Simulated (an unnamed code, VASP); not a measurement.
**Ti in VASP and in the unnamed code**

```xyz
2
Lattice="2.8641 0.0000 0.0000 -1.4321 2.4804 0.0000 0.0000 0.0000 4.5354" Properties=species:S:1:pos:R:3 pbc="T T T"
Ti    0.0000    1.6536    1.1338
Ti    1.4321    0.8268    3.4015
```

Alike in both runs: functional LDA; k mesh 18 × 18 × 10; occupations gaussian, width 0.1 eV; no spin polarisation.

The unnamed code relaxed the structure, and its values are those at the end. VASP's run is a single point on that final structure, the one shown.

```csv
,VASP,unnamed code
version,VASP 6.6.1,unnamed code
potentials or method,"VASP PAW LDA potentials, release 64 (Ti_sv), cutoff 520 eV","scalar-relativistic, plane waves, PAW"
valence electrons in the cell,24,24
```

The unnamed code gave:

* gap on the k mesh at the Fermi level (eV): none
* pressure (GPa): 0.0

**Question.** Estimate VASP's values.

**Answer.** gap on the k mesh at the Fermi level (eV): none; pressure (GPa): -0.2.

LDA's correlation is that of Perdew and Zunger in VASP and of Perdew and Wang (1992) in the unnamed code. A gap of «none» marks a metal or a gap that the smearing closes.

Run times:

|  | VASP | unnamed code |
| --- | --- | --- |
| wall time | not given | 12 s |
| run on | 1 core | 1 thread |
| processor | Intel Xeon Platinum 8259CL (Skylake/Cascade Lake) | Intel Xeon 6975P-C (Granite Rapids) |
| launch command | `mpirun -np 1 vasp_std > vasp.out` | `dft run input.yaml --threads 1 --pin off --max-ram 3072MiB --backend cpu --events-out ev --progress --plain --runs-dir out` |

Each time is that of a single run on a shared host, so it is rough. The unnamed code's time covers its whole relaxation, of 4 steps. The unnamed code was a development build. These times show the scale of the cost.
